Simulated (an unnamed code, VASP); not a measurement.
**Two plane-wave programs on LiBr**

The input INCAR:

```
SYSTEM = LiBr
PREC = Accurate
ENCUT = 750
EDIFF = 1E-6
ISMEAR = 0
SIGMA = 0.01
LREAL = .False.
LASPH = .True.
NELM = 120
ALGO = Normal
ISIF = 2
LWAVE = .False.
LCHARG = .False.
GGA = PE
NBANDS = 12
GGA_COMPAT = .False.
```

Contents of KPOINTS:

```
Automatic mesh
0
Gamma
  3 3 3
  0 0 0
```

The input POSCAR:

```
LiBr
1.0
    0.0000000000      2.7506500000      2.7506500000
    2.7506500000      0.0000000000      2.7506500000
    2.7506500000      2.7506500000      0.0000000000
Li Br
1 1
Direct
    0.0098759361      0.0013783479     -0.0002827020
    0.4991422335      0.4998802845      0.5000245541
```

Input for the unnamed code:

```yaml
crystal:
  lattice:
    - [0.0, 2.75065, 2.75065]
    - [2.75065, 0.0, 2.75065]
    - [2.75065, 2.75065, 0.0]
  atoms:
    - { symbol: Li, position: [0.009875936094620194, 0.0013783479121339099, -0.0002827019998238198] }
    - { symbol: Br, position: [0.4991422335360248, 0.4998802845162172, 0.5000245541010971] }
basis:
  ecutwfc: 450.0
kpoints:
  mp_grid:
    grid: [3, 3, 3]
hamiltonian:
  xc: pbe
scf:
  occupations:
    method: fixed
output:
  forces: true
```

Alike in both runs: task single point; functional PBE; k mesh 3 × 3 × 3; no spin polarisation.

|  | VASP | unnamed code |
| --- | --- | --- |
| version | VASP 6.6.1 | unnamed code |
| potentials or method | VASP PAW PBE potentials, release 64 (Li_sv, Br), cutoff 750 eV | plane waves, PAW |
| occupations | gaussian, width 0.01 eV | fixed |
| valence electrons in the cell | 10 | 10 |

|  | VASP | unnamed code | unnamed code less VASP |
| --- | --- | --- | --- |
| rms of the force components (eV/Å) | 0.011 | 0.011 | +0.0001 |

Atom by atom the forces differ by 0.000 eV/Å (rms over components).

The k mesh is coarse, so the values compare programs but aren't converged.
